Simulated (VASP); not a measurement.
# ZnGeP2 (I-42d) in VASP: a series of runs, part 3 of 3

VASP 6.6.1.

## 5. Single point, r2SCAN

This run uses another cell than the first one, of 19.50 Å³/atom.

Input file POSCAR:

```
ZnGeP2
1.0
   -2.7045664400      2.7045664400      5.3305414900
    2.7045664400     -2.7045664400      5.3305414900
    2.7045664400      2.7045664400     -5.3305414900
Zn Ge P
2 2 4
Direct
    0.0000000000      0.0000000000      0.0000000000
    0.7500000000      0.2500000000      0.5000000000
    0.5000000000      0.5000000000      0.0000000000
    0.2500000000      0.7500000000      0.5000000000
    0.3750000000      0.3786611493      0.5036611493
    0.6213388507      0.1250000000      0.9963388507
    0.8750000000      0.8713388507      0.4963388507
    0.1286611493      0.6250000000      0.0036611493
```

Input file INCAR.step1:

```
PREC     = Accurate       # precision mode
ENCUT    = 550            # plane-wave cutoff, eV
ISMEAR   = -1             # smearing method
SIGMA    = 0.02           # smearing width, eV
LREAL    = False          # projectors in reciprocal space
LASPH    = True           # aspherical terms in the spheres
NELM     = 120            # most SCF steps
NBANDS   = 46             # bands
GGA      = PE             # functional
ALGO     = Normal         # electronic algorithm
EDIFF    = 1E-5           # SCF threshold, eV
LWAVE    = True           # write WAVECAR
LCHARG   = False          # write CHGCAR
GGA_COMPAT= False
```

Input file INCAR.step2:

```
PREC     = Accurate       # precision mode
ENCUT    = 550            # plane-wave cutoff, eV
EDIFF    = 1E-6           # SCF threshold, eV
ISMEAR   = -1             # smearing method
SIGMA    = 0.02           # smearing width, eV
LREAL    = False          # projectors in reciprocal space
LASPH    = True           # aspherical terms in the spheres
NELM     = 120            # most SCF steps
ALGO     = Normal         # electronic algorithm
ISIF     = 2              # what is computed and relaxed
LWAVE    = False          # write WAVECAR
LCHARG   = False          # write CHGCAR
METAGGA  = R2SCAN         # meta-GGA
LMIXTAU  = True         
NBANDS   = 46             # bands
ISTART   = 1            
GGA_COMPAT= False
```

Input file KPOINTS:

```
regular mesh
0
Gamma
  8 8 8
```

Potentials or basis: VASP PAW PBE potentials, release 64 (Zn, Ge_d, P).

Run with:

```console
$ cat potpaw_PBE.64/Zn/POTCAR potpaw_PBE.64/Ge_d/POTCAR potpaw_PBE.64/P/POTCAR > POTCAR
$ cp INCAR.step1 INCAR
$ mpirun -np 1 vasp_std > vasp.out
$ cp INCAR.step2 INCAR
$ mpirun -np 1 vasp_std > vasp.out
```

OUTCAR:

```text
PREC = Accurate
   ENCUT = 550
   EDIFF = 1E-6
   ISMEAR = -1
   LREAL = False
   LASPH = True
   NELM = 120
   ISIF = 2
   METAGGA = R2SCAN
   ISTART = 1

 ion  position               nearest neighbor table
   1  0.000  0.000  0.000-   5 2.34   6 2.34   8 2.34   7 2.34
   2  0.750  0.250  0.500-   8 2.34   5 2.34   7 2.34   6 2.34
   3  0.500  0.500  0.000-   6 2.32   5 2.32   7 2.32   8 2.32
   4  0.250  0.750  0.500-   7 2.32   6 2.32   5 2.32   8 2.32
   5  0.375  0.379  0.504-   3 2.32   4 2.32   2 2.34   1 2.34
   6  0.621  0.125  0.996-   3 2.32   4 2.32   2 2.34   1 2.34
   7  0.875  0.871  0.496-   4 2.32   3 2.32   1 2.34   2 2.34
   8  0.129  0.625  0.004-   3 2.32   4 2.32   1 2.34   2 2.34

  LATTYP: Found a body centered tetragonal cell.
 ALAT       =     5.4091328800
 C/A-ratio  =     1.9709412241

  Lattice vectors:

 A1 = (  -2.7045664400,   2.7045664400,   5.3305414900)
 A2 = (   2.7045664400,  -2.7045664400,   5.3305414900)
 A3 = (   2.7045664400,   2.7045664400,  -5.3305414900)

Analysis of symmetry for initial positions (statically):
[... 185 lines left out ...]

 E-fermi :   4.8636     XC(G=0): -10.6524

 val. band max:        4.4146791151   @ k =   0.0000   0.0000   0.0000
 cond. band min:       5.8943450703   @ k =  -0.3750   0.3750   0.3750
 fundamental gap:      1.4796659552
 Fermi energy:         4.8636149016

 k-point     1 :       0.0000    0.0000    0.0000
  band No.  band energies     occupation
      1     -21.1824      2.00000
      2     -21.1810      2.00000
      3     -21.1810      2.00000
      4     -21.1750      2.00000
      5     -21.1681      2.00000
      6     -21.1681      2.00000
[... 1165 lines left out ...]
     45      10.1701      0.00000
     46      10.5019      0.00000

 [... further k-points ...]
[... 5 lines left out ...]
  --------------------------------------------------------------------------------------
  -------------------------------------------------------------------------------------
  Total        1.6985854      1.6985854      1.6511791      0.0000000     -0.0000000      0.0000000
  in kB       17.4490320     17.4490320     16.9620421      0.0000000     -0.0000000      0.0000000
  external PRESSURE =      17.2867020 kB  Pullay stress =       0.0000000 kB

 VOLUME and BASIS-vectors are now :
 -----------------------------------------------------------------------------
  energy-cutoff  :      550.00
  volume of cell :      155.96
      direct lattice vectors                 reciprocal lattice vectors
    -2.704566440  2.704566440  5.330541490     0.000000000  0.184872515  0.093799101
     2.704566440 -2.704566440  5.330541490     0.184872515  0.000000000  0.093799101
     2.704566440  2.704566440 -5.330541490     0.184872515  0.184872515  0.000000000

 POSITION                                       TOTAL-FORCE (eV/Angst)
 -----------------------------------------------------------------------------------
      0.00000      0.00000      0.00000        -0.000000      0.000000     -0.000000
      0.00000      2.70457      2.66527        -0.000000      0.000000     -0.000000
      0.00000      0.00000      5.33054        -0.000000      0.000000     -0.000000
      2.70457      0.00000      2.66527        -0.000000      0.000000      0.000000
      1.37209      1.35228      1.33264         0.010839      0.000000      0.000000
      1.35228      4.03705     -1.33264        -0.000000     -0.010839     -0.000000
      1.33248      1.35228      6.66318        -0.010839      0.000000     -0.000000
      1.35228     -1.33248      3.99791        -0.000000      0.010839      0.000000
 -----------------------------------------------------------------------------------
    total drift:                               -0.000006     -0.000006     -0.000009

  FREE ENERGIE OF THE ION-ELECTRON SYSTEM (eV)
  ---------------------------------------------------
  free  energy   TOTEN  =       -83.7486632080 eV

  energy  without entropy=      -83.7486632080  energy(sigma->0) =      -83.74866321
```

Wall time 69 min (1 thread of Oxide Virtual Turin-like, shared host); peak memory 0.6 GiB.

Results:

| Quantity | Value |
| --- | --- |
| Free energy | -83.7487 eV |
| Pressure | 1.7 GPa |
| Largest force | 0.011 eV/Å |
| Band gap on the k mesh | 1.48 eV (least direct gap 1.59 eV) |

Forces on the atoms (eV/Å):
```
Zn   0.000  0.000  0.000
Zn   0.000  0.000  0.000
Ge   0.000  0.000  0.000
Ge   0.000  0.000  0.000
P    0.011  0.000  0.000
P    0.000 -0.011  0.000
P   -0.011  0.000  0.000
P    0.000  0.011  0.000
```

Caveat: the PAW data sets were made with another functional, which shifts forces and pressure a little.

## 6. Single point, r2SCAN

This run uses another cell than the first one, of 18.70 Å³/atom.

Input file POSCAR:

```
ZnGeP2
1.0
   -2.6672573100      2.6672573100      5.2570073900
    2.6672573100     -2.6672573100      5.2570073900
    2.6672573100      2.6672573100     -5.2570073900
Zn Ge P
2 2 4
Direct
    0.0000000000      0.0000000000      0.0000000000
    0.7500000000      0.2500000000      0.5000000000
    0.5000000000      0.5000000000      0.0000000000
    0.2500000000      0.7500000000      0.5000000000
    0.3750000000      0.3775077503      0.5025077503
    0.6224922497      0.1250000000      0.9974922497
    0.8750000000      0.8724922497      0.4974922497
    0.1275077503      0.6250000000      0.0025077503
```

Input file INCAR.step1:

```
PREC = Accurate
ENCUT = 550
ISMEAR = -1
SIGMA = 0.02
LREAL = False
LASPH = True
NELM = 120
NBANDS = 46
GGA = PE
ALGO = Normal
EDIFF = 1E-5
LWAVE = True
LCHARG = False
GGA_COMPAT = False
```

Input file INCAR.step2:

```
PREC = Accurate
ENCUT = 550
EDIFF = 1E-6
ISMEAR = -1
SIGMA = 0.02
LREAL = False
LASPH = True
NELM = 120
ALGO = Normal
ISIF = 2
LWAVE = False
LCHARG = False
METAGGA = R2SCAN
LMIXTAU = True
NBANDS = 46
ISTART = 1
GGA_COMPAT = False
```

KPOINTS is that of step 5.

Potentials or basis: VASP PAW PBE potentials, release 64 (Zn, Ge_d, P).

Run with:

```console
$ cat potpaw_PBE.64/Zn/POTCAR potpaw_PBE.64/Ge_d/POTCAR potpaw_PBE.64/P/POTCAR > POTCAR
$ cp INCAR.step1 INCAR
$ mpirun -np 1 vasp_std > vasp.out
$ cp INCAR.step2 INCAR
$ mpirun -np 1 vasp_std > vasp.out
```

OUTCAR:

```text
PREC = Accurate
   ENCUT = 550
   EDIFF = 1E-6
   ISMEAR = -1
   LREAL = False
   LASPH = True
   NELM = 120
   ISIF = 2
   METAGGA = R2SCAN
   ISTART = 1

 ion  position               nearest neighbor table
   1  0.000  0.000  0.000-   5 2.31   6 2.31   8 2.31   7 2.31
   2  0.750  0.250  0.500-   8 2.31   5 2.31   7 2.31   6 2.31
   3  0.500  0.500  0.000-   5 2.29   6 2.29   7 2.29   8 2.29
   4  0.250  0.750  0.500-   5 2.29   6 2.29   7 2.29   8 2.29
   5  0.375  0.378  0.503-   3 2.29   4 2.29   2 2.31   1 2.31
   6  0.622  0.125  0.997-   3 2.29   4 2.29   2 2.31   1 2.31
   7  0.875  0.872  0.497-   3 2.29   4 2.29   1 2.31   2 2.31
[... 1391 lines left out ...]
  Total        5.5290000      5.5290000      5.5288525      0.0000000     -0.0000000      0.0000000
  in kB       59.2145953     59.2145953     59.2130160      0.0000000     -0.0000000      0.0000000
  external PRESSURE =      59.2140689 kB  Pullay stress =       0.0000000 kB

 VOLUME and BASIS-vectors are now :
 -----------------------------------------------------------------------------
  energy-cutoff  :      550.00
  volume of cell :      149.60
      direct lattice vectors                 reciprocal lattice vectors
    -2.667257310  2.667257310  5.257007390     0.000000000  0.187458480  0.095111146
     2.667257310 -2.667257310  5.257007390     0.187458480  0.000000000  0.095111146
     2.667257310  2.667257310 -5.257007390     0.187458480  0.187458480  0.000000000

 POSITION                                       TOTAL-FORCE (eV/Angst)
 -----------------------------------------------------------------------------------
      0.00000      0.00000      0.00000         0.000000     -0.000000      0.000000
      0.00000      2.66726      2.62850         0.000000     -0.000000      0.000000
      0.00000      0.00000      5.25701         0.000000     -0.000000     -0.000000
      2.66726      0.00000      2.62850         0.000000     -0.000000     -0.000000
      1.34701      1.33363      1.31425         0.015492     -0.000000      0.000000
      1.33363      3.98751     -1.31425         0.000000     -0.015492     -0.000000
      1.32025      1.33363      6.57126        -0.015492     -0.000000     -0.000000
      1.33363     -1.32025      3.94276         0.000000      0.015492      0.000000
 -----------------------------------------------------------------------------------
    total drift:                               -0.000003     -0.000003     -0.000004

  FREE ENERGIE OF THE ION-ELECTRON SYSTEM (eV)
  ---------------------------------------------------
  free  energy   TOTEN  =       -83.5990359701 eV

  energy  without entropy=      -83.5990359701  energy(sigma->0) =      -83.59903597
```

Run time: 80 min. Hardware: 1 thread of Oxide Virtual Turin-like, shared host; peak memory 0.6 GiB.

Results:

| Quantity | Value |
| --- | --- |
| Free energy | -83.5990 eV |
| Pressure | 5.9 GPa |
| Largest force | 0.015 eV/Å |
| Band gap on the k mesh | 1.42 eV (least direct gap 1.49 eV) |

Forces on the atoms (eV/Å):
```
Zn   0.000  0.000  0.000
Zn   0.000  0.000  0.000
Ge   0.000  0.000  0.000
Ge   0.000  0.000  0.000
P    0.015  0.000  0.000
P    0.000 -0.015  0.000
P   -0.015  0.000  0.000
P    0.000  0.015  0.000
```

Caveat: the cell stands under pressure; the PAW data sets were made with another functional, which shifts forces and pressure a little.

## 7. The runs side by side

```tsv
task	level	potentials or basis	cell	k mesh	cutoff (eV)	gap on the mesh (eV)	pressure (GPa)	largest force (eV/Å)
single point	r2SCAN	VASP PAW PBE potentials, release 64 (Zn, Ge_d, P)	a = 6.605 Å, angles 131.3, 131.3, 71.3°, 8 atoms, atomic positions A	8 × 8 × 8	550	1.50	-0.1	0.01
single point	r2SCAN	VASP PAW PBE potentials, release 64 (Zn, Ge_d, P)	a = 6.516 Å, angles 131.3, 131.3, 71.3°, 8 atoms, atomic positions B	8 × 8 × 8	550	1.45	3.7	0.01
relaxation of cell and atoms	LDA	VASP PAW LDA potentials, release 64 (Zn, Ge_d, P)	relaxed from a = 6.622 Å, angles 131.3, 131.3, 71.3°, 8 atoms, atomic positions C	6 × 6 × 6	500	1.08	0.0	-
single point	r2SCAN	VASP PAW PBE potentials, release 64 (Zn, Ge_d, P)	a = 6.561 Å, angles 131.3, 131.3, 71.3°, 8 atoms, atomic positions D	8 × 8 × 8	550	1.48	1.7	0.01
single point	r2SCAN	VASP PAW PBE potentials, release 64 (Zn, Ge_d, P)	a = 6.470 Å, angles 131.3, 131.3, 71.3°, 8 atoms, atomic positions E	8 × 8 × 8	550	1.42	5.9	0.02
```

Alike in all rows: no spin polarisation; smearing fermi-dirac 0.02 eV.

Caveats: the PAW data sets were made with another functional, which shifts forces and pressure a little (at least some runs); the cell stands under pressure (at least some runs).

Absolute energies hang on the potentials; compare differences alone.
